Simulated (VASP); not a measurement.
# Hf36N (a cell with a defect) in VASP: single point with PBE

Aim: the single point of Hf36N (a cell with a defect) with PBE.

Program: VASP 6.6.1. These are calculated values, not measurements. Logs are shortened: lines on timing, memory, paths and dates and some standing lists are left out, and cuts for length are marked.

## Step 1: The cell of the first run

The cell holds a defect, 37 atoms: a = 9.617 Å, b = 9.617 Å, c = 10.122 Å, α = 90.00°, β = 90.00°, γ = 120.00°.

## Step 2: Single point, PBE

Input file INCAR:

```
SYSTEM = Hf36N
PREC = Accurate
ENCUT = 520
EDIFF = 1E-6
ISMEAR = 1
SIGMA = 0.1
LREAL = Auto
LASPH = .True.
NELM = 60
ALGO = Normal
ISIF = 2
LWAVE = .False.
LCHARG = .False.
GGA = PE
NBANDS = 206
LUSENCCL = .False.
```

Input file KPOINTS:

```
Automatic mesh
0
Gamma
  2 2 2
  0 0 0
```

Input file POSCAR:

```
Hf36N
1.0
    9.6169400400      0.0000000000      0.0000000000
   -4.8084700200      8.3285143800      0.0000000000
    0.0000000000      0.0000000000     10.1215442000
Hf N
36 1
Direct
    0.1089430598      0.2272500129      0.1218516637
    0.1959458048      0.1022481275      0.3746235678
    0.1057339525      0.2212437796      0.6293780745
    0.2262924396      0.1174360703      0.8771072699
    0.1085606876      0.5565678089      0.1285118134
    0.2205989583      0.4445370244      0.3772991477
    0.1057870768      0.5594773314      0.6220998373
    0.2161325652      0.4491216355      0.8727981448
    0.1049958495      0.8900564569      0.1218694475
    0.2207906193      0.7847897838      0.3740460868
    0.1104755607      0.8928498722      0.6295019687
    0.2160999042      0.7754445397      0.8763968051
    0.4428510716      0.2222397556      0.1374055157
    0.5629373587      0.1021507512      0.3767016104
    0.4384039784      0.2268974890      0.6135822635
    0.5479202935      0.1173651092      0.8726575536
    0.4379277483      0.5563097797      0.1219011621
    0.5630427109      0.4692486345      0.3745938293
    0.4439607130      0.5594138147      0.6293532760
    0.5477026655      0.4389181351      0.8771743545
    0.4422868591      0.8938594160      0.1211079037
    0.5425913792      0.7755678510      0.3743219340
    0.4389122973      0.8878498208      0.6287114767
    0.5562911769      0.7820589247      0.8764431419
    0.7713341362      0.2230002754      0.1211396182
    0.8896079536      0.1225997763      0.3742750044
    0.7773483063      0.2262513954      0.6286702774
    0.8830757547      0.1089152229      0.8764903679
    0.7752335208      0.5602135972      0.1218357570
    0.8804069341      0.4444535761      0.3740904476
    0.7723175610      0.5547556010      0.6295459343
    0.8897724418      0.4490553572      0.8763377232
    0.7753750783      0.8897434359      0.1310416646
    0.8898802704      0.7753248305      0.3774405293
    0.7725793080      0.8926768522      0.6193379070
    0.8829203498      0.7823665425      0.8731980837
    0.4406199440      0.2245734251      0.3750698436
```

Potentials or basis: VASP PAW PBE potentials, release 64 (Hf_pv, N).

Started as:

```
$ cat potpaw_PBE.64/Hf_pv/POTCAR potpaw_PBE.64/N/POTCAR > POTCAR
$ mpirun -np 1 vasp_std > vasp.out
```

OUTCAR:

```text
SYSTEM = Hf36N
   PREC = Accurate
   ENCUT = 520
   EDIFF = 1E-6
   ISMEAR = 1
   LREAL = Auto
   LASPH = .True.
   NELM = 60
   ISIF = 2
   GGA = PE

 ion  position               nearest neighbor table
   1  0.109  0.227  0.122-   2 3.11  28 3.12   4 3.12   8 3.13  26 3.14   6 3.16  17 3.16   5 3.17
                             9 3.22  25 3.23  33 3.23  13 3.24
   2  0.196  0.102  0.375-  37 2.04  26 3.05  34 3.05   9 3.11   1 3.11   3 3.12  11 3.12  15 3.15
                            13 3.16  10 3.18   6 3.18  14 3.53  18 3.53
   3  0.106  0.221  0.629-   8 3.11  28 3.11   2 3.12   4 3.13  26 3.15   6 3.16  15 3.18  11 3.18
                            27 3.18  35 3.18  19 3.25   7 3.25
   4  0.226  0.117  0.877-  20 3.09  16 3.09   1 3.12   9 3.12  11 3.13   3 3.13  13 3.19  15 3.20
                             8 3.24  12 3.24  28 3.26  36 3.26
   5  0.109  0.557  0.129-  10 3.13  30 3.13   6 3.13  12 3.14  32 3.14   8 3.15  17 3.17   1 3.17
                            29 3.22   9 3.23  25 3.23  21 3.23
   6  0.221  0.445  0.377-   7 3.13   5 3.13  26 3.14  22 3.14  17 3.16   1 3.16   3 3.16  19 3.16
                             2 3.18  18 3.18  30 3.27  10 3.27
   7  0.106  0.559  0.622-   6 3.13   8 3.13  30 3.13  10 3.13  32 3.14  12 3.14  23 3.18  27 3.18
                            11 3.18  31 3.19  19 3.25   3 3.25
   8  0.216  0.449  0.873-  19 3.11   3 3.11   1 3.13  17 3.13   7 3.13  32 3.14  12 3.14   5 3.15
                            24 3.24  28 3.24  20 3.24   4 3.24
   9  0.105  0.890  0.122-   2 3.11  12 3.12   4 3.12  36 3.12  34 3.15  10 3.15  33 3.17  29 3.17
[... 40 lines left out ...]
                             5 3.22  25 3.22  17 3.23  13 3.23
  30  0.880  0.444  0.374-   5 3.13   7 3.13  34 3.14  26 3.14  29 3.15  27 3.15  25 3.16  31 3.16
                            18 3.18  14 3.18   6 3.27  10 3.27
  31  0.772  0.555  0.630-  36 3.11  32 3.11  18 3.12  20 3.13  34 3.14  30 3.16  19 3.18  27 3.18
                             7 3.19  15 3.19  35 3.25  11 3.25
  32  0.890  0.449  0.876-  25 3.11  31 3.11  29 3.12  27 3.12   5 3.14   8 3.14  12 3.14   7 3.14
                            36 3.24  28 3.24  16 3.24  20 3.24
  33  0.775  0.890  0.131-  26 3.13  22 3.13  34 3.14  24 3.16  28 3.16  36 3.16  29 3.17   9 3.17
                            21 3.22  25 3.23  17 3.23   1 3.23
  34  0.890  0.775  0.377-  18 3.05   2 3.05  35 3.13  30 3.14  10 3.14  33 3.14  11 3.14  31 3.14
                             9 3.15  29 3.15  22 3.34  26 3.34
  35  0.773  0.893  0.619-  34 3.13  22 3.13  26 3.13  36 3.16  24 3.17  28 3.17   3 3.18  19 3.18
                            27 3.19  23 3.19  31 3.25  11 3.25
  36  0.883  0.782  0.873-  31 3.11  11 3.11   9 3.12  29 3.12  28 3.14  24 3.14  35 3.16  33 3.16
                            12 3.24  32 3.24   4 3.26  20 3.26
  37  0.441  0.225  0.375-   2 2.04  18 2.04  14 2.04  13 2.41  15 2.41

  LATTYP: Found a hexagonal cell.
 ALAT       =     9.6169400400
 C/A-ratio  =     1.0524703448

  Lattice vectors:

 A1 = (   9.6169400400,   0.0000000000,   0.0000000000)
 A2 = (  -4.8084700200,   8.3285143800,   0.0000000000)
 A3 = (   0.0000000000,   0.0000000000,  10.1215442000)

Analysis of symmetry for initial positions (statically):
=====================================================================
 Subroutine PRICEL returns:
 Original cell was already a primitive cell.

 Routine SETGRP: Setting up the symmetry group for a
 hexagonal supercell.

 Subroutine GETGRP returns: Found  1 space group operations
 (whereof  1 operations were pure point group operations)
 out of a pool of 24 trial point group operations.

The static configuration has the point symmetry C_1 .

Analysis of symmetry for dynamics (positions and initial velocities):
=====================================================================
 Subroutine PRICEL returns:
 Original cell was already a primitive cell.

 Routine SETGRP: Setting up the symmetry group for a
 hexagonal supercell.

 Subroutine GETGRP returns: Found  1 space group operations
 (whereof  1 operations were pure point group operations)
 out of a pool of 24 trial point group operations.

The dynamic configuration has the point symmetry C_1 .

 Subroutine INISYM returns: Found  1 space group operations
 (whereof  1 operations are pure point group operations),
 and found     1 'primitive' translations

----------------------------------------------------------------------------------------

                                     Primitive cell

  volume of cell :     810.6833

  direct lattice vectors                    reciprocal lattice vectors
     9.616940040  0.000000000  0.000000000     0.103983179  0.060034717 -0.000000000
    -4.808470020  8.328514380  0.000000000     0.000000000  0.120069433  0.000000000
     0.000000000  0.000000000 10.121544200     0.000000000 -0.000000000  0.098799154

  length of vectors
     9.616940040  9.616940039 10.121544200     0.120069433  0.120069433  0.098799154

  position of ions in fractional coordinates (direct lattice)
     0.108943060  0.227250013  0.121851664
     0.195945805  0.102248127  0.374623568
     0.105733953  0.221243780  0.629378075
     0.226292440  0.117436070  0.877107270
     0.108560688  0.556567809  0.128511813
     0.220598958  0.444537024  0.377299148
[... 29 lines left out ...]
     0.882920350  0.782366543  0.873198084
     0.440619944  0.224573425  0.375069844

  ion indices of the primitive-cell ions
   primitive index   ion index
                 1           1
                 2           2
                 3           3
                 4           4
                 5           5
                 6           6
[... 29 lines left out ...]
                36          36
                37          37

----------------------------------------------------------------------------------------

 KPOINTS: Automatic mesh

Automatic generation of k-mesh.
 Grid dimensions read from file:
 generate k-points for:    2    2    2

 Generating k-lattice:

  Cartesian coordinates                     Fractional coordinates (reciprocal lattice)
     0.051991590  0.030017358 -0.000000000     0.500000000  0.000000000  0.000000000
     0.000000000  0.060034717  0.000000000     0.000000000  0.500000000  0.000000000
     0.000000000 -0.000000000  0.049399577     0.000000000  0.000000000  0.500000000

  Length of vectors
     0.060034717  0.060034717  0.049399577

  Shift w.r.t. Gamma in fractional coordinates (k-lattice)
     0.000000000  0.000000000  0.000000000

 Subroutine IBZKPT returns following result:
 ===========================================

 Found      8 irreducible k-points:

 Following reciprocal coordinates:
            Coordinates               Weight
  0.000000  0.000000  0.000000      1.000000
  0.500000  0.000000  0.000000      1.000000
  0.000000  0.500000  0.000000      1.000000
  0.500000  0.500000  0.000000      1.000000
  0.000000  0.000000  0.500000      1.000000
  0.500000  0.000000  0.500000      1.000000
  0.000000  0.500000  0.500000      1.000000
  0.500000  0.500000  0.500000      1.000000
   k-points           NKPTS =      8   k-points in BZ     NKDIM =      8   number of bands    NBANDS=    206
   number of dos      NEDOS =    301   number of ions     NIONS =     37
   total plane-waves  NPLWV = 414720
   dimension x,y,z NGX =    72 NGY =   72 NGZ =   80
   dimension x,y,z NGXF=   144 NGYF=  144 NGZF=  160
   ions per type =              36   1
   NGX,Y,Z   is equivalent  to a cutoff of  12.45, 12.45, 13.14 a.u.
   NGXF,Y,Z  is equivalent  to a cutoff of  24.89, 24.89, 26.28 a.u.
 SYSTEM =  Hf36N
   PREC   = accura    normal or accurate (medium, high low for compatibility)
   ISTART =      0    job   : 0-new  1-cont  2-samecut
   ICHARG =      2    charge: 1-file 2-atom 10-const
   ISPIN  =      1    spin polarized calculation?
   LNONCOLLINEAR =      F non collinear calculations
   LSORBIT =      F    spin-orbit coupling
   LASPH  =      T    aspherical Exc in radial PAW
   ENCUT  =  520.0 eV  38.22 Ry    6.18 a.u.  17.88 17.88 18.82*2*pi/ulx,y,z
   NELM   =     60;   NELMIN=  2; NELMDL= -5     # of ELM steps
   EDIFF  = 0.1E-05   stopping-criterion for ELM
   LREAL  =      T    real-space projection
   EDIFFG = 0.1E-04   stopping-criterion for IOM
   NSW    =      0    number of steps for IOM
   IBRION =     -1    ionic relax: 0-MD 1-quasi-New 2-CG
   NFREE  =      0    steps in history (QN), initial steepest desc. (CG)
   ISIF   =      2    stress and relaxation
   ISYM   =      2    0-nonsym 1-usesym 2-fastsym
   POTIM  = 0.5000    time-step for ionic-motion
   TEBEG  =    0.0;   TEEND  =   0.0 temperature during run
   PSTRESS=    0.0 pullay stress
   NELECT =     365.0000    total number of electrons
   NUPDOWN=      -1.0000    fix difference up-down
   EMIN   =  10.00;   EMAX   =-10.00  energy-range for DOS
   EFERMI =   0.00;   METHOD = LEGACY
   ISMEAR =     1;   SIGMA  =   0.10  broadening in eV -4-tet -1-fermi 0-gaus
   EFERMI_NEDOS =   21; number of points for ismear=-14 and -15
   IALGO  =     38    algorithm
   IMIX   =      4    mixing-type and parameters
     AMIX     =   0.40;   BMIX     =  1.00
     AMIX_MAG =   1.60;   BMIX_MAG =  1.00
  volume/ion in A,a.u.               =      21.91       147.86
  Fermi-wavevector in a.u.,A,eV,Ry     =   1.254745  2.371124 21.420799  1.574384
  Thomas-Fermi vector in A             =   2.388535
   LORBIT       =      0    0 simple, 1 ext, 2 COOP (PROOUT), +10 PAW based schemes
   GGA     = PE    functional components
   LHFCALC =     F    Hartree Fock is set to
   AEXX    =    0.0000 exact exchange contribution
   IVDW    =     0    specifies the selected vdW correction
   LEPSILON=     F    determine dielectric tensor
   LRPA    =     F    only Hartree local field effects (RPA)
 non-spin polarized calculation
 Methfessel and Paxton  Order N= 1 SIGMA  =   0.10
  energy-cutoff  :      520.00
  volume of cell :      810.68
 maximum number of plane-waves:     21890
 NGX is ok and might be reduce to    72

 number of electron     365.0000005 magnetization

 Free energy of the ion-electron system (eV)
  ---------------------------------------------------
  ext. energy  EPLUGINS =         0.00000000
  ---------------------------------------------------
  free energy    TOTEN  =      -367.63915662 eV

  energy without entropy =     -367.63512520  energy(sigma->0) =     -367.63781282

 E-fermi :   4.9745     XC(G=0): -11.2940

 val. band max:        4.9326097478   @ k =   0.5000   0.5000   0.0000
 cond. band min:       5.0053021233   @ k =   0.5000   0.0000   0.0000
 fundamental gap:      0.0726923754
 Fermi energy:         4.9745351164

 k-point     1 :       0.0000    0.0000    0.0000
  band No.  band energies     occupation
      1     -26.1315      2.00000
      2     -26.0722      2.00000
      3     -25.9862      2.00000
      4     -25.9557      2.00000
      5     -25.9504      2.00000
      6     -25.9435      2.00000
[... 1565 lines left out ...]
    193       5.3890     -0.00000
    194       5.4275     -0.00000
 [bands above 194 left out]

------------------------ aborting loop because EDIFF is reached ----------------------------------------

  FORCE on cell =-STRESS in cart. coord.  units (eV):
  Direction    XX          YY          ZZ          XY          YZ          ZX
  --------------------------------------------------------------------------------------
  -------------------------------------------------------------------------------------
  Total        6.6914495      6.6037217      2.1341572     -0.0698279     -0.2242490      0.3781243
  in kB       13.2245093     13.0511301      4.2177980     -0.1380030     -0.4431900      0.7472983
  external PRESSURE =      10.1644791 kB  Pullay stress =       0.0000000 kB

 VOLUME and BASIS-vectors are now :
 -----------------------------------------------------------------------------
  energy-cutoff  :      520.00
  volume of cell :      810.68
      direct lattice vectors                 reciprocal lattice vectors
     9.616940040  0.000000000  0.000000000     0.103983179  0.060034717 -0.000000000
    -4.808470020  8.328514380  0.000000000     0.000000000  0.120069433  0.000000000
     0.000000000  0.000000000 10.121544200     0.000000000 -0.000000000  0.098799154

 POSITION                                       TOTAL-FORCE (eV/Angst)
 -----------------------------------------------------------------------------------
     -0.04503      1.89266      1.23333        -0.004309      0.008183     -0.005295
      1.39274      0.85158      3.79177         0.048531      0.031626      0.016958
     -0.04701      1.84263      6.37028         0.008717      0.005249     -0.009726
      1.61155      0.97807      8.87768         0.010863     -0.001808     -0.023863
     -1.63222      4.63538      1.30074         0.004270     -0.002344     -0.003416
     -0.01606      3.70233      3.81885         0.008332     -0.004303      0.006260
[... 29 lines left out ...]
      4.72901      6.51595      8.83811        -0.004583      0.001905      0.005921
      3.15756      1.87036      3.79629         0.001316     -0.001190      0.008589
 -----------------------------------------------------------------------------------
    total drift:                               -0.000618      0.000704      0.005549

  FREE ENERGIE OF THE ION-ELECTRON SYSTEM (eV)
  ---------------------------------------------------
  free  energy   TOTEN  =      -367.6391566234 eV

  energy  without entropy=     -367.6351251994  energy(sigma->0) =     -367.63781282
```

Wall time 7.5 min (1 × NVIDIA H100 80GB with 1 thread of AMD EPYC 7R13 (Zen 3), shared host); peak memory 2.1 GiB.

Results:

```yaml
Free_energy: -367.6392 eV
Pressure: 1.0 GPa
Largest_force: 0.065 eV/Å
Band_gap_on_the_k_mesh: zero (an odd number of electrons rules out a gap without spin polarisation)
```

Forces in eV/Å, atoms in the order of the input:
```
Hf  -0.004  0.008 -0.005
Hf   0.049  0.032  0.017
Hf   0.009  0.005 -0.010
Hf   0.011 -0.002 -0.024
Hf   0.004 -0.002 -0.003
Hf   0.008 -0.004  0.006
Hf   0.007 -0.005 -0.009
Hf  -0.007  0.004  0.014
Hf   0.001 -0.008  0.001
Hf  -0.002  0.002  0.012
Hf   0.006  0.010 -0.007
Hf  -0.001 -0.013  0.007
Hf   0.000  0.000  0.037
Hf  -0.056  0.033  0.007
Hf  -0.002  0.001 -0.032
Hf  -0.004  0.002 -0.010
Hf  -0.009  0.000 -0.005
Hf  -0.003 -0.057  0.017
Hf   0.000 -0.010 -0.009
Hf   0.007 -0.009 -0.024
Hf  -0.002 -0.001 -0.003
Hf  -0.012 -0.013 -0.002
Hf  -0.004  0.009 -0.003
Hf   0.006  0.012 -0.002
Hf   0.000  0.002 -0.003
Hf   0.005  0.017 -0.002
Hf  -0.010 -0.001 -0.003
Hf  -0.007 -0.012 -0.003
Hf   0.008  0.002  0.001
Hf  -0.001  0.000  0.012
Hf  -0.006 -0.010 -0.008
Hf   0.010  0.009  0.008
Hf  -0.001  0.000  0.008
Hf   0.008 -0.005 -0.002
Hf  -0.006  0.003  0.009
Hf  -0.005  0.002  0.006
N    0.001 -0.001  0.009
```

Stress tensor (GPa, compression positive):
```
 1.32 -0.01  0.07
-0.01  1.31 -0.04
 0.07 -0.04  0.42
```

Caveat: the k points lie up to 0.38 Å⁻¹ apart, too coarse for converged energies and pressures of a metal; spin-orbit coupling is left out, which moves the levels of the heavy elements.

The gap in the log of VASP goes by the Fermi energy; the results here count the filled bands.